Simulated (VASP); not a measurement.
# BeSb (P1) in VASP: single point with PBE

Aim: the single point of BeSb with PBE.

Everything below comes from runs of VASP 6.6.1. Logs are shortened: lines on timing, memory, paths and dates and some standing lists are left out, and cuts for length are marked.

## 1. The cell of the first run

The typed cell holds 4 atoms: a = 3.772 Å, b = 3.772 Å, c = 5.885 Å, α = 90.00°, β = 90.00°, γ = 120.00°.

## 2. Single point, PBE

INCAR

```
SYSTEM = BeSb
PREC = Accurate ; ENCUT = 520
EDIFF = 1E-6 ; ISMEAR = 0
SIGMA = 0.1 ; LREAL = .False.
LASPH = .True. ; NELM = 120
ALGO = Normal ; ISIF = 2
LWAVE = .False. ; LCHARG = .False.
GGA = PE ; NBANDS = 15
GGA_COMPAT = .False.
```

KPOINTS

```
Automatic mesh
0
Gamma
  5 5 3
  0 0 0
```

POSCAR

```
BeSb
1.0
    3.7718360000      0.0000000000      0.0000000000
   -1.8859180000      3.2665060000      0.0000000000
    0.0000000000      0.0000000000      5.8846680000
Be Sb
2 2
Direct
   -0.0205781613     -0.0432131458     -0.0176852798
    0.0224243780     -0.0126251107      0.5281941139
    0.3282978730      0.6586398433      0.2449434700
    0.6763824237      0.3486952113      0.7561311870
```

Potentials or basis: VASP PAW PBE potentials, release 64 (Be, Sb).

Run with:

```sh
> cat potpaw_PBE.64/Be/POTCAR potpaw_PBE.64/Sb/POTCAR > POTCAR
> mpirun -np 1 vasp_std > vasp.out
```

OUTCAR:

```text
SYSTEM = BeSb
   PREC = Accurate
   ENCUT = 520
   EDIFF = 1E-6
   ISMEAR = 0
   LREAL = .False.
   LASPH = .True.
   NELM = 120
   ISIF = 2
   GGA = PE

 ion  position               nearest neighbor table
   1  0.979  0.957  0.982-   4 2.39   3 2.62   3 2.63   4 2.64   4 2.64   3 2.76
   2  0.022  0.987  0.528-   4 2.48   4 2.53   3 2.66   4 2.67   3 2.76   3 2.81
   3  0.328  0.659  0.245-   1 2.62   1 2.63   2 2.66   2 2.76   1 2.76   2 2.81   4 3.58   4 3.59
                             4 3.65   4 3.69   4 3.70   4 3.76
   4  0.676  0.349  0.756-   1 2.39   2 2.48   2 2.53   1 2.64   1 2.64   2 2.67   3 3.58   3 3.59
                             3 3.65   3 3.69   3 3.70   3 3.76

  LATTYP: Found a hexagonal cell.
 ALAT       =     3.7718360000
 C/A-ratio  =     1.5601600918

  Lattice vectors:

 A1 = (   3.7718360000,   0.0000000000,   0.0000000000)
 A2 = (  -1.8859180000,   3.2665060000,   0.0000000000)
 A3 = (   0.0000000000,   0.0000000000,   5.8846680000)

Analysis of symmetry for initial positions (statically):
=====================================================================
 Subroutine PRICEL returns:
 Original cell was already a primitive cell.

 Routine SETGRP: Setting up the symmetry group for a
 hexagonal supercell.

 Subroutine GETGRP returns: Found  1 space group operations
 (whereof  1 operations were pure point group operations)
 out of a pool of 24 trial point group operations.

The static configuration has the point symmetry C_1 .

Analysis of symmetry for dynamics (positions and initial velocities):
=====================================================================
 Subroutine PRICEL returns:
 Original cell was already a primitive cell.

 Routine SETGRP: Setting up the symmetry group for a
 hexagonal supercell.

 Subroutine GETGRP returns: Found  1 space group operations
 (whereof  1 operations were pure point group operations)
 out of a pool of 24 trial point group operations.

The dynamic configuration has the point symmetry C_1 .

 Subroutine INISYM returns: Found  1 space group operations
 (whereof  1 operations are pure point group operations),
 and found     1 'primitive' translations

----------------------------------------------------------------------------------------

                                     Primitive cell

  volume of cell :      72.5034

  direct lattice vectors                    reciprocal lattice vectors
     3.771836000  0.000000000  0.000000000     0.265122874  0.153068753  0.000000000
    -1.885918000  3.266506000  0.000000000     0.000000000  0.306137506  0.000000000
     0.000000000  0.000000000  5.884668000     0.000000000  0.000000000  0.169933121

  length of vectors
     3.771836000  3.771836178  5.884668000     0.306137520  0.306137506  0.169933121

  position of ions in fractional coordinates (direct lattice)
     0.979421839  0.956786854  0.982314720
     0.022424378  0.987374889  0.528194114
     0.328297873  0.658639843  0.244943470
     0.676382424  0.348695211  0.756131187

  ion indices of the primitive-cell ions
   primitive index   ion index
                 1           1
                 2           2
                 3           3
                 4           4

----------------------------------------------------------------------------------------

 KPOINTS: Automatic mesh

Automatic generation of k-mesh.
 Grid dimensions read from file:
 generate k-points for:    5    5    3

 Generating k-lattice:

  Cartesian coordinates                     Fractional coordinates (reciprocal lattice)
     0.053024575  0.030613751  0.000000000     0.200000000 -0.000000000  0.000000000
     0.000000000  0.061227501  0.000000000     0.000000000  0.200000000  0.000000000
     0.000000000  0.000000000  0.056644374     0.000000000  0.000000000  0.333333333

  Length of vectors
     0.061227504  0.061227501  0.056644374

  Shift w.r.t. Gamma in fractional coordinates (k-lattice)
     0.000000000  0.000000000  0.000000000

 Subroutine IBZKPT returns following result:
 ===========================================

 Found     38 irreducible k-points:

 Following reciprocal coordinates:
            Coordinates               Weight
  0.000000  0.000000  0.000000      1.000000
  0.200000  0.000000  0.000000      2.000000
  0.000000  0.200000  0.000000      2.000000
 -0.200000  0.200000  0.000000      2.000000
  0.400000  0.000000  0.000000      2.000000
  0.000000  0.400000  0.000000      2.000000
[... 16 lines left out ...]
 -0.400000  0.400000  0.333333      2.000000
 -0.400000 -0.000000  0.333333      2.000000
 [... further k-points ...]
   k-points           NKPTS =     38   k-points in BZ     NKDIM =     38   number of bands    NBANDS=     15
   number of dos      NEDOS =    301   number of ions     NIONS =      4
   total plane-waves  NPLWV =  37632
   dimension x,y,z NGX =    28 NGY =   28 NGZ =   48
   dimension x,y,z NGXF=    56 NGYF=   56 NGZF=   96
   ions per type =               2   2
   NGX,Y,Z   is equivalent  to a cutoff of  12.34, 12.34, 13.56 a.u.
   NGXF,Y,Z  is equivalent  to a cutoff of  24.68, 24.68, 27.12 a.u.
 SYSTEM =  BeSb
   PREC   = accura    normal or accurate (medium, high low for compatibility)
   ISTART =      0    job   : 0-new  1-cont  2-samecut
   ICHARG =      2    charge: 1-file 2-atom 10-const
   ISPIN  =      1    spin polarized calculation?
   LNONCOLLINEAR =      F non collinear calculations
   LSORBIT =      F    spin-orbit coupling
   LASPH  =      T    aspherical Exc in radial PAW
   ENCUT  =  520.0 eV  38.22 Ry    6.18 a.u.   7.01  7.01 10.94*2*pi/ulx,y,z
   NELM   =    120;   NELMIN=  2; NELMDL= -5     # of ELM steps
   EDIFF  = 0.1E-05   stopping-criterion for ELM
   LREAL  =      F    real-space projection
[... 7 lines left out ...]
   TEBEG  =    0.0;   TEEND  =   0.0 temperature during run
   PSTRESS=    0.0 pullay stress
   NELECT =      14.0000    total number of electrons
   NUPDOWN=      -1.0000    fix difference up-down
   EMIN   =  10.00;   EMAX   =-10.00  energy-range for DOS
   EFERMI =   0.00;   METHOD = LEGACY
   ISMEAR =     0;   SIGMA  =   0.10  broadening in eV -4-tet -1-fermi 0-gaus
   EFERMI_NEDOS =   21; number of points for ismear=-14 and -15
   IALGO  =     38    algorithm
   IMIX   =      4    mixing-type and parameters
     AMIX     =   0.40;   BMIX     =  1.00
     AMIX_MAG =   1.60;   BMIX_MAG =  1.00
  volume/ion in A,a.u.               =      18.13       122.32
  Fermi-wavevector in a.u.,A,eV,Ry     =   0.946233  1.788121 12.182071  0.895357
  Thomas-Fermi vector in A             =   2.074211
   LORBIT       =      0    0 simple, 1 ext, 2 COOP (PROOUT), +10 PAW based schemes
   GGA     = PE    functional components
   LHFCALC =     F    Hartree Fock is set to
   AEXX    =    0.0000 exact exchange contribution
   IVDW    =     0    specifies the selected vdW correction
   LEPSILON=     F    determine dielectric tensor
   LRPA    =     F    only Hartree local field effects (RPA)
 non-spin polarized calculation
 Gauss-broadening in eV      SIGMA  =   0.10
  energy-cutoff  :      520.00
  volume of cell :       72.50
 maximum number of plane-waves:      1969
   NGX = 13   NGY = 13   NGZ = 21

 number of electron      14.0000000 magnetization

 Free energy of the ion-electron system (eV)
  ---------------------------------------------------
  ext. energy  EPLUGINS =         0.00000000
  ---------------------------------------------------
  free energy    TOTEN  =       -14.08226004 eV

  energy without entropy =      -14.06602881  energy(sigma->0) =      -14.07414443

 E-fermi :   7.5010     XC(G=0): -10.1411

 val. band max:        7.4961283366   @ k =  -0.4000   0.4000   0.3333
 cond. band min:       7.5178729462   @ k =  -0.2000  -0.0000   0.3333
 fundamental gap:      0.0217446096
 Fermi energy:         7.5010106466

 k-point     1 :       0.0000    0.0000    0.0000
  band No.  band energies     occupation
      1      -4.7407      2.00000
      2      -1.8426      2.00000
      3       1.3087      2.00000
      4       7.4819      1.21252
      5       8.1195      0.00000
      6       8.6129      0.00000
      7       8.9713      0.00000
      8       9.8180      0.00000
      9      10.9522      0.00000
     10      11.4631      0.00000
     11      11.6011      0.00000
     12      11.9495      0.00000
     13      13.0525      0.00000
     14      13.6587      0.00000
     15      14.4344      0.00000

 k-point     2 :       0.2000    0.0000    0.0000
  band No.  band energies     occupation
      1      -4.2377      2.00000
      2      -1.4387      2.00000
      3       1.8144      2.00000
      4       4.6437      2.00000
      5       6.3184      2.00000
      6       6.9017      2.00000
      7       8.8666      0.00000
      8       9.5675      0.00000
      9      10.7583      0.00000
     10      11.0050      0.00000
     11      11.1535      0.00000
     12      12.1666      0.00000
     13      13.9526      0.00000
     14      14.0763      0.00000
     15      14.1410      0.00000

 k-point     3 :       0.0000    0.2000    0.0000
  band No.  band energies     occupation
      1      -4.2413      2.00000
      2      -1.4210      2.00000
      3       1.8034      2.00000
      4       4.5173      2.00000
      5       6.3880      2.00000
      6       6.8981      2.00000
      7       9.0057      0.00000
      8       9.6317      0.00000
      9      10.6359      0.00000
     10      11.0088      0.00000
     11      11.3699      0.00000
     12      12.0885      0.00000
     13      13.6274      0.00000
     14      14.0243      0.00000
     15      14.1841      0.00000

 k-point     4 :      -0.2000    0.2000    0.0000
  band No.  band energies     occupation
      1      -4.2390      2.00000
      2      -1.4372      2.00000
      3       1.8146      2.00000
      4       4.7005      2.00000
      5       6.2492      2.00000
      6       6.8962      2.00000
      7       8.9243      0.00000
      8       9.5529      0.00000
      9      10.6660      0.00000
     10      10.9108      0.00000
     11      11.2292      0.00000
     12      12.2536      0.00000
     13      13.9258      0.00000
     14      14.0329      0.00000
     15      14.2172      0.00000
[... 307 lines left out ...]
 k-point    22 :       0.0000    0.4000    0.3333
  band No.  band energies     occupation
      1      -2.5060      2.00000
      2      -1.4402      2.00000
      3       1.6008      2.00000
      4       2.7782      2.00000
      5       5.2230      2.00000
      6       5.7434      2.00000
      7       7.2958      1.99629
      8       7.4524      1.50786
      9       9.3178      0.00000
     10      10.6290      0.00000
     11      11.1985      0.00000
     12      12.9777      0.00000
     13      13.1209      0.00000
     14      14.7708      0.00000
     15      15.9681      0.00000

 k-point    23 :      -0.4000    0.4000    0.3333
  band No.  band energies     occupation
      1      -2.5082      2.00000
      2      -1.4609      2.00000
      3       1.7228      2.00000
      4       2.7334      2.00000
      5       5.3599      2.00000
      6       5.6674      2.00000
      7       7.1784      1.99999
      8       7.4961      1.05505
      9       9.3291      0.00000
     10      10.4943      0.00000
     11      11.0663      0.00000
     12      12.8997      0.00000
     13      13.1477      0.00000
     14      14.8120      0.00000
     15      16.1797      0.00000

 k-point    24 :      -0.4000   -0.0000    0.3333
  band No.  band energies     occupation
      1      -2.4924      2.00000
      2      -1.4743      2.00000
      3       1.6904      2.00000
      4       2.7221      2.00000
      5       5.3507      2.00000
      6       5.7080      2.00000
      7       7.2630      1.99924
      8       7.3896      1.88501
      9       9.3693      0.00000
     10      10.5464      0.00000
     11      11.0633      0.00000
     12      12.8867      0.00000
     13      13.1816      0.00000
     14      14.8200      0.00000
     15      16.0974      0.00000

 [... further k-points ...]

------------------------ aborting loop because EDIFF is reached ----------------------------------------

  FORCE on cell =-STRESS in cart. coord.  units (eV):
  Direction    XX          YY          ZZ          XY          YZ          ZX
  --------------------------------------------------------------------------------------
  -------------------------------------------------------------------------------------
  Total        1.7801348      2.7365939     -0.6906493      0.1379343      0.4668379      0.1614710
  in kB       39.3373638     60.4731675    -15.2619458      3.0480687     10.3161684      3.5681811
  external PRESSURE =      28.1828618 kB  Pullay stress =       0.0000000 kB

 VOLUME and BASIS-vectors are now :
 -----------------------------------------------------------------------------
  energy-cutoff  :      520.00
  volume of cell :       72.50
      direct lattice vectors                 reciprocal lattice vectors
     3.771836000  0.000000000  0.000000000     0.265122874  0.153068753  0.000000000
    -1.885918000  3.266506000  0.000000000     0.000000000  0.306137506  0.000000000
     0.000000000  0.000000000  5.884668000     0.000000000  0.000000000  0.169933121

 POSITION                                       TOTAL-FORCE (eV/Angst)
 -----------------------------------------------------------------------------------
      1.88980      3.12535      5.78060        -0.072656      0.686776      0.212815
     -1.77753      3.22527      3.10825        -0.190662      0.336974     -0.159760
     -0.00385      2.15145      1.44141         0.049431     -0.113413      0.222877
      1.89359      1.13901      4.44958         0.213887     -0.910338     -0.275932
 -----------------------------------------------------------------------------------
    total drift:                                0.000002     -0.000014     -0.000005

  FREE ENERGIE OF THE ION-ELECTRON SYSTEM (eV)
  ---------------------------------------------------
  free  energy   TOTEN  =       -14.0822600423 eV

  energy  without entropy=      -14.0660288101  energy(sigma->0) =      -14.07414443
```

Run time: 39 s. Hardware: 1 thread of Intel Xeon 8481C, shared host; peak memory 0.2 GiB.

What came out:

* Free energy: -14.0823 eV
* Pressure: 2.8 GPa
* Largest force: 0.975 eV/Å
* Band gap on the k mesh: zero (bands 7 and 8 overlap by 2.62 eV)

Forces on the atoms (eV/Å):
```
Be  -0.073  0.687  0.213
Be  -0.191  0.337 -0.160
Sb   0.049 -0.113  0.223
Sb   0.214 -0.910 -0.276
```

Levels at points of the mesh, in eV from the Fermi level:
```
           k point  band 4  band 5  band 6  band 7  band 8  band 9  band 10  band 11
(0.00, 0.00, 0.00)   -0.02    0.62    1.11    1.47    2.32    3.45     3.96     4.10
```

Caveat: the k points lie up to 0.38 Å⁻¹ apart, too coarse for converged energies and pressures of a metal; spin-orbit coupling is left out, which moves the levels of the heavy elements.

The gap in the log of VASP goes by the Fermi energy; the results here count the filled bands.